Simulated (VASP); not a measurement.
Runs of VASP 6.6.1 on LaP. The structure is that of space group Fm-3m (No. 225), or close to it. The cells are those of the table. 

```tsv
task	cell	gap on the mesh (eV)	pressure (GPa)	relaxed volume (Å³/atom)
single point	a = 4.295 Å, angles 60.0°, 2 atoms	0.17	-0.3	-
single point	a = 4.316 Å, angles 60.0°, 2 atoms	(b)	(a)	-
relaxation of cell and atoms	relaxed from a = 4.295 Å, angles 60.0°, 2 atoms	0.16	0.0	27.92
relaxation of cell and atoms	relaxed from a = 4.186 Å, angles 60.0°, 2 atoms	0.16	-0.1	27.95
```

Alike in all rows: level r2SCAN; potentials or basis VASP PAW PBE potentials, release 64 (La, P); no spin polarisation; k mesh 7 × 7 × 7; cutoff (eV) 570; smearing methfessel-paxton 0.05 eV.

Task: Estimate the missing entries.

Result: (a) -1.3; (b) 0.20.

Caveats: semilocal functionals underestimate gaps, and a narrow one can read as zero; the PAW data sets were made with another functional, which shifts forces and pressure a little; spin-orbit coupling is left out, which moves the levels of the heavy elements; an odd mesh through Γ misses points on the zone boundary, where band edges can lie.

A k mesh can miss the band edges, and the runs leave out spin-orbit coupling on La.

Wall-clock times with 2 atoms in the input: r2SCAN single point (2 runs), 1.7 to 2.1 min each; r2SCAN cell relaxation (2 runs), 4.5 to 8.8 min each. They ran on one MPI rank of AMD EPYC 9R14 (Zen 4). Launch command: `mpirun -np 1 vasp_std > vasp.out`. This isn't a like-for-like benchmark. The hosts were shared, so the times are rough.
